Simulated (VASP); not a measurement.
# B8P8H (a cell with a defect) in VASP: a series of runs

B8P8H (a cell with a defect) is run at these levels: PBEsol, revPBE; tasks: single point.

Program: VASP 6.6.1. These are calculated values, not measurements. Logs are shortened: lines on timing, memory, paths and dates and some standing lists are left out, and cuts for length are marked.

**1. The cell of the first run**

The cell holds a defect, 17 atoms: a = 9.040 Å, b = 4.520 Å, c = 4.520 Å, α = 90.00°, β = 90.00°, γ = 90.00°.

**2. Single point, PBEsol**

The input, INCAR:

```
PREC = Accurate
ENCUT = 420
EDIFF = 1E-6
ISMEAR = -1
SIGMA = 0.05
LREAL = False
LASPH = True
NELM = 120
ALGO = Normal
ISIF = 2
LWAVE = False
LCHARG = False
GGA = PS
NELECT = 66.0
NBANDS = 46
GGA_COMPAT = False
```

The input, KPOINTS:

```
regular mesh
0
Gamma
  1 1 1
```

The input, POSCAR:

```
B8P8H
1.0
    9.0403780000      0.0000000000      0.0000000000
    0.0000000000      4.5201890000      0.0000000000
    0.0000000000      0.0000000000      4.5201890000
B P H
8 8 1
Direct
    0.0014190000      0.9984000000      0.9985580000
    0.5037390000      0.0037830000      0.0008330000
    0.2488280000      0.4999750000      0.0013210000
    0.7515040000      0.5056860000      0.0060860000
    0.2480380000      0.9955000000      0.4955520000
    0.7508410000      0.0016820000      0.4986630000
    0.0014830000      0.4984990000      0.4950320000
    0.4885810000      0.5303380000      0.5335850000
    0.1262660000      0.2458550000      0.2452790000
    0.6420940000      0.2179080000      0.2218140000
    0.3756260000      0.7509110000      0.2599860000
    0.8747500000      0.7487480000      0.2567810000
    0.3742560000      0.2443070000      0.7520050000
    0.8765900000      0.2493970000      0.7453680000
    0.1247470000      0.7451590000      0.7482110000
    0.6278400000      0.7541160000      0.7520160000
    0.5632140000      0.3750080000      0.3709850000
```

Potentials or basis: VASP PAW PBE potentials, release 64 (B, P, H).

The run is started by

```
$ cat potpaw_PBE.64/B/POTCAR potpaw_PBE.64/P/POTCAR potpaw_PBE.64/H/POTCAR > POTCAR
$ mpirun -np 1 vasp_gam > vasp.out
```

OUTCAR:

```text
PREC = Accurate
   ENCUT = 420
   EDIFF = 1E-6
   ISMEAR = -1
   LREAL = False
   LASPH = True
   NELM = 120
   ISIF = 2
   GGA = PS
   NELECT = 66.0

 ion  position               nearest neighbor table
   1  0.001  0.998  0.999-   9 1.94  15 1.96  14 1.97  12 1.99
   2  0.504  0.004  0.001-  10 1.87  16 1.95  13 1.95  11 2.01
   3  0.249  0.500  0.001-   9 1.94  15 1.95  13 1.97  11 1.99
   4  0.752  0.506  0.006-  10 1.90  12 1.93  16 1.96  14 2.00
   5  0.248  0.995  0.496-  11 1.92   9 1.94  15 1.96  13 1.98
   6  0.751  0.002  0.499-  10 1.87  12 1.94  14 1.95  16 1.95
   7  0.001  0.498  0.495-  12 1.94  15 1.95  14 1.96   9 1.96
   8  0.489  0.530  0.534-  17 1.22  11 1.89  16 1.89  13 1.93  10 2.43
   9  0.126  0.246  0.245-   3 1.94   1 1.94   5 1.94   7 1.96
  10  0.642  0.218  0.222-  17 1.21   6 1.87   2 1.87   4 1.90   8 2.43
  11  0.376  0.751  0.260-   8 1.89   5 1.92   3 1.99   2 2.01
  12  0.875  0.749  0.257-   4 1.93   7 1.94   6 1.94   1 1.99
  13  0.374  0.244  0.752-   8 1.93   2 1.95   3 1.97   5 1.98
  14  0.877  0.249  0.745-   6 1.95   7 1.96   1 1.97   4 2.00
  15  0.125  0.745  0.748-   7 1.95   3 1.95   5 1.96   1 1.96
  16  0.628  0.754  0.752-   8 1.89   2 1.95   6 1.95   4 1.96
  17  0.563  0.375  0.371-  10 1.21   8 1.22

  LATTYP: Found a simple tetragonal cell.
 ALAT       =     4.5201890000
 C/A-ratio  =     2.0000000000

  Lattice vectors:

 A1 = (   0.0000000000,   4.5201890000,   0.0000000000)
 A2 = (   0.0000000000,   0.0000000000,   4.5201890000)
 A3 = (   9.0403780000,   0.0000000000,   0.0000000000)

Analysis of symmetry for initial positions (statically):
=====================================================================
 Subroutine PRICEL returns:
 Original cell was already a primitive cell.

 Routine SETGRP: Setting up the symmetry group for a
 simple tetragonal supercell.

 Subroutine GETGRP returns: Found  1 space group operations
 (whereof  1 operations were pure point group operations)
 out of a pool of 16 trial point group operations.

The static configuration has the point symmetry C_1 .

Analysis of symmetry for dynamics (positions and initial velocities):
=====================================================================
 Subroutine PRICEL returns:
 Original cell was already a primitive cell.

 Routine SETGRP: Setting up the symmetry group for a
 simple tetragonal supercell.
[... 112 lines left out ...]
   LREAL  =      F    real-space projection
   EDIFFG = 0.1E-04   stopping-criterion for IOM
   NSW    =      0    number of steps for IOM
   IBRION =     -1    ionic relax: 0-MD 1-quasi-New 2-CG
   NFREE  =      0    steps in history (QN), initial steepest desc. (CG)
   ISIF   =      2    stress and relaxation
   ISYM   =      2    0-nonsym 1-usesym 2-fastsym
   POTIM  = 0.5000    time-step for ionic-motion
   TEBEG  =    0.0;   TEEND  =   0.0 temperature during run
   PSTRESS=    0.0 pullay stress
   NELECT =      66.0000    total number of electrons
   NUPDOWN=      -1.0000    fix difference up-down
   EMIN   =  10.00;   EMAX   =-10.00  energy-range for DOS
   EFERMI =   0.00;   METHOD = LEGACY
   ISMEAR =    -1;   SIGMA  =   0.05  broadening in eV -4-tet -1-fermi 0-gaus
   EFERMI_NEDOS =   21; number of points for ismear=-14 and -15
   IALGO  =     38    algorithm
   IMIX   =      4    mixing-type and parameters
     AMIX     =   0.40;   BMIX     =  1.00
     AMIX_MAG =   1.60;   BMIX_MAG =  1.00
  volume/ion in A,a.u.               =      10.87        73.32
  Fermi-wavevector in a.u.,A,eV,Ry     =   1.161688  2.195272 18.361325  1.349519
  Thomas-Fermi vector in A             =   2.298257
   LORBIT       =      0    0 simple, 1 ext, 2 COOP (PROOUT), +10 PAW based schemes
   GGA     = PS    functional components
   LHFCALC =     F    Hartree Fock is set to
   AEXX    =    0.0000 exact exchange contribution
   IVDW    =     0    specifies the selected vdW correction
   LEPSILON=     F    determine dielectric tensor
   LRPA    =     F    only Hartree local field effects (RPA)
 non-spin polarized calculation
  energy-cutoff  :      420.00
  volume of cell :      184.71
 maximum number of plane-waves:      1820
   NGX = 31   NGY = 15   NGZ = 15

 number of electron      66.0000010 magnetization

 Free energy of the ion-electron system (eV)
  ---------------------------------------------------
  ext. energy  EPLUGINS =         0.00000000
  ---------------------------------------------------
  free energy    TOTEN  =       -92.02520501 eV

  energy without entropy =      -92.01703100  energy(sigma->0) =      -92.02111801

 E-fermi :   8.4060     XC(G=0): -11.1550

 val. band max:        8.1526574201   @ k =   0.0000   0.0000   0.0000
 cond. band min:       8.6938922806   @ k =   0.0000   0.0000   0.0000
 fundamental gap:      0.5412348605
 Fermi energy:         8.4059614047

 k-point     1 :       0.0000    0.0000    0.0000
  band No.  band energies     occupation
      1      -8.2801      2.00000
      2      -6.9196      2.00000
      3      -6.5510      2.00000
      4      -3.9918      2.00000
      5      -3.1042      2.00000
      6      -3.0525      2.00000
[... 37 lines left out ...]
     44      12.1395      0.00000
     45      12.2960      0.00000
 [bands above 45 left out]

------------------------ aborting loop because EDIFF is reached ----------------------------------------

  FORCE on cell =-STRESS in cart. coord.  units (eV):
  Direction    XX          YY          ZZ          XY          YZ          ZX
  --------------------------------------------------------------------------------------
  -------------------------------------------------------------------------------------
  Total        1.5493176     41.1085902     38.6423299    -10.7204955      8.5885529     -7.9365766
  in kB       13.4385139    356.5688396    335.1769221    -92.9877333     74.4956302    -68.8405000
  external PRESSURE =     235.0614252 kB  Pullay stress =       0.0000000 kB

 VOLUME and BASIS-vectors are now :
 -----------------------------------------------------------------------------
  energy-cutoff  :      420.00
  volume of cell :      184.71
      direct lattice vectors                 reciprocal lattice vectors
     9.040378000  0.000000000  0.000000000     0.110614844  0.000000000  0.000000000
     0.000000000  4.520189000  0.000000000     0.000000000  0.221229688  0.000000000
     0.000000000  0.000000000  4.520189000     0.000000000  0.000000000  0.221229688

 POSITION                                       TOTAL-FORCE (eV/Angst)
 -----------------------------------------------------------------------------------
      0.01283      4.51296      4.51367        -0.650631     -0.287872     -0.101409
      4.55399      0.01710      0.00377         0.226569     -1.264977     -0.505732
      2.24950      2.25998      0.00597         0.602858     -0.282060     -0.008427
      6.79388      2.28580      0.02751         0.547427     -0.573504     -0.849105
      2.24236      4.49985      2.23999         0.198262      0.266832      0.105924
      6.78789      0.00760      2.25405         0.389660     -0.560351      0.049132
[... 9 lines left out ...]
      5.67591      3.40875      3.39925        -0.802492      0.926362      1.284888
      5.09167      1.69511      1.67692        -4.237443      4.281673      4.071277
 -----------------------------------------------------------------------------------
    total drift:                               -0.000222      0.000223      0.000115

  FREE ENERGIE OF THE ION-ELECTRON SYSTEM (eV)
  ---------------------------------------------------
  free  energy   TOTEN  =       -92.0252050149 eV

  energy  without entropy=      -92.0170310011  energy(sigma->0) =      -92.02111801
```

OSZICAR:

```text
N       E                     dE             d eps       ncg     rms          rms(c)
DAV:   1     0.399967248449E+03    0.39997E+03   -0.30356E+04    92   0.115E+03
DAV:   2    -0.544388019684E+02   -0.45441E+03   -0.40508E+03   120   0.239E+02
DAV:   3    -0.992773059693E+02   -0.44839E+02   -0.43469E+02   120   0.717E+01
DAV:   4    -0.100397208039E+03   -0.11199E+01   -0.11148E+01   104   0.130E+01
DAV:   5    -0.100424714640E+03   -0.27507E-01   -0.27486E-01   106   0.176E+00    0.226E+01
DAV:   6    -0.932242533234E+02    0.72005E+01   -0.13700E+01   104   0.124E+01    0.127E+01
DAV:   7    -0.920998258290E+02    0.11244E+01   -0.42884E+00   104   0.702E+00    0.406E+00
DAV:   8    -0.920262496798E+02    0.73576E-01   -0.34184E-01   104   0.227E+00    0.145E+00
DAV:   9    -0.920228451225E+02    0.34046E-02   -0.62295E-02   104   0.912E-01    0.551E-01
DAV:  10    -0.920246976901E+02   -0.18526E-02   -0.33790E-03   104   0.243E-01    0.205E-01
DAV:  11    -0.920250522785E+02   -0.35459E-03   -0.83677E-04   104   0.111E-01    0.789E-02
DAV:  12    -0.920251840501E+02   -0.13177E-03   -0.14576E-04   104   0.513E-02    0.286E-02
DAV:  13    -0.920252024212E+02   -0.18371E-04   -0.23591E-05   104   0.216E-02    0.113E-02
DAV:  14    -0.920252047759E+02   -0.23547E-05   -0.32914E-06   104   0.794E-03    0.332E-03
DAV:  15    -0.920252050149E+02   -0.23899E-06   -0.38168E-07    64   0.251E-03
   1 F= -.92025205E+02 E0= -.92021118E+02  d E =-.817401E-02
```

It took 13 s on 1 thread of AMD EPYC 7R43 (Zen 3), shared host; peak memory 0.17 GiB.

Results:

| Property | Result |
| --- | --- |
| Free energy | -92.0252 eV |
| Largest force | 11.853 eV/Å |

Forces in eV/Å, atoms in the order of the input:
```
B   -0.651 -0.288 -0.101
B    0.227 -1.265 -0.506
B    0.603 -0.282 -0.008
B    0.547 -0.574 -0.849
B    0.198  0.267  0.106
B    0.390 -0.560  0.049
B   -0.132 -0.438  0.126
B   -2.427  1.879  2.458
P    0.405  0.232  0.024
P    6.822 -6.563 -7.133
P   -0.315  0.288 -0.636
P   -0.068  0.944 -0.093
P   -0.405  0.456  0.111
P   -0.614  0.483  0.983
P    0.460  0.214  0.113
P   -0.802  0.926  1.285
H   -4.237  4.282  4.071
```

Caveat: the k points lie up to 1.39 Å⁻¹ apart; the cell carries a net charge on a neutralising background, which shifts energy and pressure; the cell is charged against a uniform background, so pressure and absolute levels hang on convention; the PAW data sets were made with another functional, which shifts forces and pressure a little.

[end of part 1 of 2]
